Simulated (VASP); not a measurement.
Set up this calculation in VASP 6.6.1, as the native input.

```yaml
Task: electric field gradients
Functional: LDA
Potentials_or_basis: VASP PAW LDA potentials, release 64 (K_sv, Ta_pv, O)
Cutoff: 520 eV
k_mesh: 5 × 5 × 5
Occupations: fermi-dirac, width 0.01 eV
Spin: no spin polarisation
Dipole_correction: no
Further_INCAR_settings: ALGO = Normal; EDIFF = 1e-08; NBANDS = 27
```

The structure of KTaO3 lies in POSCAR:

```
KTaO3
1.0
    4.0680660000      0.0000000000      0.0000000000
    0.0000000000      4.0680660000      0.0000000000
    0.0000000000      0.0000000000      3.9883000000
K Ta O
1 1 3
Direct
    0.5000000000      0.5000000000      0.5000000000
    0.0000000000      0.0000000000      0.0000000000
    0.5000000000      0.0000000000      0.0000000000
    0.0000000000      0.5000000000      0.0000000000
    0.0000000000      0.0000000000      0.5000000000
```

This cell differs from its parent crystal: equal xx and yy strain of +2 %.

One way to write it, as run:

INCAR

```
PREC     = Accurate       # precision mode
ENCUT    = 520            # plane-wave cutoff, eV
EDIFF    = 1E-8           # SCF threshold, eV
ISMEAR   = -1             # smearing method
SIGMA    = 0.01           # smearing width, eV
LREAL    = False          # projectors in reciprocal space
LASPH    = True           # aspherical terms in the spheres
NELM     = 120            # most SCF steps
ALGO     = Normal         # electronic algorithm
ISIF     = 2              # what is computed and relaxed
LWAVE    = False          # write WAVECAR
LCHARG   = False          # write CHGCAR
LEFG     = True         
NBANDS   = 27             # bands
GGA_COMPAT= False
```

KPOINTS

```
regular mesh
0
Gamma
  5 5 5
```

Potentials or basis: VASP PAW LDA potentials, release 64 (K_sv, Ta_pv, O).

The run is started by

```console
$ cat potpaw_LDA.64/K_sv/POTCAR potpaw_LDA.64/Ta_pv/POTCAR potpaw_LDA.64/O/POTCAR > POTCAR
$ mpirun -np 1 vasp_std > vasp.out
```

Results of the run:

| Property | Result |
| --- | --- |
| Pressure | -11.4 GPa |
| Band gap on the k mesh | 2.02 eV (least direct gap 2.54 eV) |
| Largest electric field gradient by atom | K -1.8; Ta -105.2; O +24.5, +12.6 (each value once) V/Å² |

Caveat: the cell differs from its parent crystal (equal xx and yy strain of +2 %); the stress differs along the axes, from -14 to -7 GPa; without QUAD_EFG the Cq values of the log hold for a quadrupole moment of 1 mb, not for the nuclei; spin-orbit coupling is left out, which moves the levels of the heavy elements.

Wall time 51 s on 1 thread of Intel Xeon 8481C, on a shared host, peak memory 0.17 GiB.
